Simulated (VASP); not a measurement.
Wanted: the native input for a VASP 6.6.1 run.

```yaml
Task: single point
Functional: PBE
Potentials_or_basis: VASP PAW PBE potentials, release 64 (Ni, H, Cl)
Cutoff: 520 eV
k_mesh: 12 × 12 × 8
Occupations: gaussian, width 0.1 eV
Spin: no spin polarisation
Dipole_correction: no
Further_INCAR_settings: ALGO = Normal; EDIFF = 1e-07; NBANDS = 18
```

The structure of NiH2Cl lies in POSCAR:

```
NiH2Cl
1.0
    3.0893070718      0.0000000000      0.0000000000
   -1.5446535359      2.6754184043      0.0000000000
    0.0000000000      0.0000000000      4.5312963659
Ni H Cl
1 2 1
Direct
    0.0000000000      0.0000000000      0.0000000000
    0.3333333333      0.6666666667      0.0000000000
    0.6666666667      0.3333333333      0.0000000000
    0.0000000000      0.0000000000      0.5000000000
```

The cell was generated, and may not be a known phase.

These files were run (other wordings do the same):

INCAR

```
SYSTEM = NiH2Cl
ALGO     = Normal         ! electronic algorithm
EDIFF    = 1E-7           ! SCF threshold, eV
ENCUT    = 520            ! plane-wave cutoff, eV
GGA      = PE             ! functional
ISIF     = 2              ! what is computed and relaxed
ISMEAR   = 0              ! smearing method
LASPH    = .TRUE.         ! aspherical terms in the spheres
LCHARG   = .TRUE.         ! write CHGCAR
LELF     = .TRUE.         ! ELF
LREAL    = .FALSE.        ! projectors in reciprocal space
LVHAR    = .TRUE.       
LWAVE    = .FALSE.        ! write WAVECAR
NBANDS   = 18             ! bands
NELM     = 60             ! most SCF steps
PREC     = Accurate       ! precision mode
SIGMA    = 0.1            ! smearing width, eV
```

KPOINTS

```
k-points
0
G
  12 12 8
  0 0 0
```

Potentials or basis: VASP PAW PBE potentials, release 64 (Ni, H, Cl).

Launch:

```bash
$ cat potpaw_PBE.64/Ni/POTCAR potpaw_PBE.64/H/POTCAR potpaw_PBE.64/Cl/POTCAR > POTCAR
$ mpirun -np 1 vasp_std > vasp.out
```

It gave:

```json
{
  "Pressure": "-0.1 GPa",
  "Band gap on the k mesh": "zero (an odd number of electrons rules out a gap without spin polarisation)"
}
```

Caveat: an odd number of electrons without spin polarisation forces a metal; a magnetic or distorted state may lie lower; the run has no spin polarisation.

Wall time 95 s on 1 thread of Intel Xeon 8259CL, with other jobs on the host, peak memory 0.2 GiB.
